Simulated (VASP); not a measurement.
# Mn (Im-3m) in VASP: settings compared, part 2 of 2

VASP 6.6.1. Earlier steps stand in the parts before.

## Step 3: Single point, r2SCAN

Contents of POSCAR:

```
Mn
1.0
   -1.3965272946      1.3965272946      1.3965272946
    1.3965272946     -1.3965272946      1.3965272946
    1.3965272946      1.3965272946     -1.3965272946
Mn
1
Direct
    0.0000000000      0.0000000000      0.0000000000
```

Contents of INCAR.step1:

```
PREC = Accurate
ENCUT = 520
ISMEAR = -1
SIGMA = 0.1
LREAL = False
LASPH = True
NELM = 80
NBANDS = 12
GGA = PE
ALGO = Normal
EDIFF = 1E-4
LWAVE = True
LCHARG = False
```

Contents of INCAR.step2:

```
PREC = Accurate
ENCUT = 520
EDIFF = 1E-7
ISMEAR = -1
SIGMA = 0.1
LREAL = False
LASPH = True
NELM = 80
ALGO = Normal
ISIF = 2
LWAVE = False
LCHARG = False
METAGGA = R2SCAN
LMIXTAU = True
NBANDS = 12
ISTART = 1
```

Contents of KPOINTS:

```
regular mesh
0
Gamma
  17 17 17
```

Potentials or basis: VASP PAW PBE potentials, release 64 (Mn_pv).

Launch:

```console
$ cat potpaw_PBE.64/Mn_pv/POTCAR > POTCAR
$ cp INCAR.step1 INCAR
$ mpirun -np 1 vasp_std > vasp.out
$ cp INCAR.step2 INCAR
$ mpirun -np 1 vasp_std > vasp.out
```

Wall time 40 s (1 thread of Intel Xeon 6975P-C (Granite Rapids), shared host); peak memory 0.13 GiB.

The run converged. Its results:

```
Free energy : -14.2450 eV
Pressure    : -9.7 GPa
```

Levels at points of the mesh, in eV from the Fermi level:
```
           k point  band 2  band 3  band 4  band 5  band 6  band 7  band 8  band 9  band 10  band 11
(0.00, 0.00, 0.00)  -49.85  -49.85   -9.17   -1.75   -1.75   -1.75    0.49    0.49    24.41    24.41
```

Caveat: the PAW data sets were made with another functional, which shifts forces and pressure a little; the run has no spin polarisation. Spin polarisation is off, so any magnetic state and its effect on volume and gap are missing.

## Step 4: Single point, r2SCAN

This run uses another cell than the first one, of 11.22 Å³/atom, 1.030 times its volume.

Contents of POSCAR:

```
Mn
1.0
   -1.4102196118      1.4102196118      1.4102196118
    1.4102196118     -1.4102196118      1.4102196118
    1.4102196118      1.4102196118     -1.4102196118
Mn
1
Direct
    0.0000000000      0.0000000000      0.0000000000
```

Contents of INCAR.step1:

```
SYSTEM = Mn
ALGO     = Normal         ! electronic algorithm
EDIFF    = 1E-4           ! SCF threshold, eV
ENCUT    = 520            ! plane-wave cutoff, eV
GGA      = PE             ! functional
ISMEAR   = -1             ! smearing method
LASPH    = .True.         ! aspherical terms in the spheres
LCHARG   = .False.        ! write CHGCAR
LREAL    = .False.        ! projectors in reciprocal space
LWAVE    = .True.         ! write WAVECAR
NBANDS   = 12             ! bands
NELM     = 100            ! most SCF steps
PREC     = Accurate       ! precision mode
SIGMA    = 0.1            ! smearing width, eV
```

Contents of INCAR.step2:

```
SYSTEM = Mn
ALGO     = Normal         ! electronic algorithm
EDIFF    = 1E-6           ! SCF threshold, eV
ENCUT    = 520            ! plane-wave cutoff, eV
ISIF     = 2              ! what is computed and relaxed
ISMEAR   = -1             ! smearing method
ISTART   = 1            
LASPH    = .True.         ! aspherical terms in the spheres
LCHARG   = .True.         ! write CHGCAR
LELF     = .True.         ! ELF
LMIXTAU  = .True.       
LREAL    = .False.        ! projectors in reciprocal space
LVHAR    = .True.       
LWAVE    = .False.        ! write WAVECAR
METAGGA  = R2SCAN         ! meta-GGA
NBANDS   = 12             ! bands
NELM     = 100            ! most SCF steps
PREC     = Accurate       ! precision mode
SIGMA    = 0.1            ! smearing width, eV
```

Contents of KPOINTS:

```
k-points
0
Gamma
  17 17 17
  0 0 0
```

Launch:

```console
$ cat potpaw_PBE.64/Mn_pv/POTCAR > POTCAR
$ cp INCAR.step1 INCAR
$ mpirun -np 1 vasp_std > vasp.out
$ cp INCAR.step2 INCAR
$ mpirun -np 1 vasp_std > vasp.out
```

It took 34 s on 1 thread of Intel Xeon 6975P-C (Granite Rapids), shared host; peak memory 0.13 GiB.

Results (log left out):

```yaml
Free_energy: -14.2181 eV
Pressure: -16.9 GPa
```

Levels at points of the mesh, in eV from the Fermi level:
```
           k point  band 4  band 5  band 6  band 7  band 8  band 9
(0.00, 0.00, 0.00)   -9.02   -1.68   -1.68   -1.68    0.48    0.48
```

Caveat: the PAW data sets were made with another functional, which shifts forces and pressure a little; the run has no spin polarisation.

## Step 5: Single point, r2SCAN

This run uses another cell than the first one, of 11.22 Å³/atom, 1.030 times its volume.

POSCAR is that of step 4.

Contents of INCAR.step1:

```
PREC = Accurate ; ENCUT = 520
ISMEAR = -1 ; SIGMA = 0.1
LREAL = False ; LASPH = True
NELM = 80 ; NBANDS = 12
GGA = PE ; ALGO = Normal
EDIFF = 1E-4 ; LWAVE = True
LCHARG = False
```

Contents of INCAR.step2:

```
PREC = Accurate ; ENCUT = 520
EDIFF = 1E-7 ; ISMEAR = -1
SIGMA = 0.1 ; LREAL = False
LASPH = True ; NELM = 80
ALGO = Normal ; ISIF = 2
LWAVE = False ; LCHARG = False
METAGGA = R2SCAN ; LMIXTAU = True
NBANDS = 12 ; ISTART = 1
```

Contents of KPOINTS:

```
Automatic mesh
0
Gamma
  17 17 17
```

Launch:

```console
$ cat potpaw_PBE.64/Mn_pv/POTCAR > POTCAR
$ cp INCAR.step1 INCAR
$ mpirun -np 1 vasp_std > vasp.out
$ cp INCAR.step2 INCAR
$ mpirun -np 1 vasp_std > vasp.out
```

Wall time 33 s (1 thread of Intel Xeon 6975P-C (Granite Rapids), shared host); peak memory 0.13 GiB.

It converged, with:

- Free energy: -14.2181 eV
- Pressure: -16.9 GPa

Levels at points of the mesh, in eV from the Fermi level:
| k point | band 4 | band 5 | band 6 | band 7 | band 8 | band 9 |
| --- | --- | --- | --- | --- | --- | --- |
| (0.00, 0.00, 0.00) | -9.02 | -1.68 | -1.68 | -1.68 | 0.48 | 0.48 |

Caveat: the PAW data sets were made with another functional, which shifts forces and pressure a little; the run has no spin polarisation.

## Step 6: Single point, PBE

This run uses another cell than the first one, of 10.14 Å³/atom, 0.931 times its volume.

Contents of INCAR:

```
ALGO     = Normal         # electronic algorithm
EDIFF    = 1E-6           # SCF threshold, eV
ENCUT    = 520            # plane-wave cutoff, eV
GGA      = PE             # functional
ISIF     = 2              # what is computed and relaxed
ISMEAR   = -1             # smearing method
LASPH    = T              # aspherical terms in the spheres
LCHARG   = F              # write CHGCAR
LREAL    = F              # projectors in reciprocal space
LWAVE    = F              # write WAVECAR
NBANDS   = 12             # bands
NELM     = 80             # most SCF steps
PREC     = Accurate       # precision mode
SIGMA    = 0.06122561905347299 # smearing width, eV
```

Contents of KPOINTS:

```
k-points
0
Gamma
  28 28 28
```

Contents of POSCAR:

```
Mn
1.0
   -1.3634888417      1.3634888417      1.3634888417
    1.3634888417     -1.3634888417      1.3634888417
    1.3634888417      1.3634888417     -1.3634888417
Mn
1
Direct
    0.0000000000      0.0000000000      0.0000000000
```

Potentials or basis: VASP PAW PBE potentials, release 64 (Mn_pv).

Launch:

```console
$ cat potpaw_PBE.64/Mn_pv/POTCAR > POTCAR
$ mpirun -np 1 vasp_std > vasp.out
```

It took 23 s on 1 thread of Intel Xeon 6975P-C (Granite Rapids), shared host; peak memory 0.18 GiB.

It converged, with:

```yaml
Free_energy: -8.8137 eV
Pressure: 19.5 GPa
```

Levels at points of the mesh, in eV from the Fermi level:
```csv
k point,band 2,band 3,band 4,band 5,band 6,band 7,band 8,band 9,band 10,band 11
"(0.00, 0.00, 0.00)",-48.00,-48.00,-8.94,-1.74,-1.74,-1.74,0.35,0.35,24.19,24.19
"(0.50, 0.00, 0.00)",-48.29,-48.01,-5.33,-3.32,0.36,0.69,0.73,2.09,9.95,18.39
"(0.50, 0.50, 0.50)",-48.63,-48.63,-5.23,-5.23,1.69,1.69,1.69,11.11,11.11,11.11
```

Caveat: the run has no spin polarisation. Spin polarisation is off, so any magnetic state and its effect on volume and gap are missing.

## Step 7: Summary

```tsv
level	cell	k mesh	smearing	gap on the mesh (eV)	pressure (GPa)
r2SCAN	a = 2.419 Å, angles 109.5°, 1 atom	17 × 17 × 17	fermi-dirac 0.1 eV	none	-9.7
r2SCAN	a = 2.443 Å, angles 109.5°, 1 atom	17 × 17 × 17	fermi-dirac 0.1 eV	none	-16.9
PBE	a = 2.362 Å, angles 109.5°, 1 atom	28 × 28 × 28	fermi-dirac 0.0612256 eV	none	19.5
```

Alike in all rows: task single point; potentials or basis VASP PAW PBE potentials, release 64 (Mn_pv); no spin polarisation; cutoff (eV) 520.

Caveats: the run has no spin polarisation; the PAW data sets were made with another functional, which shifts forces and pressure a little (some runs).

Absolute energies hang on the potentials; compare differences alone.
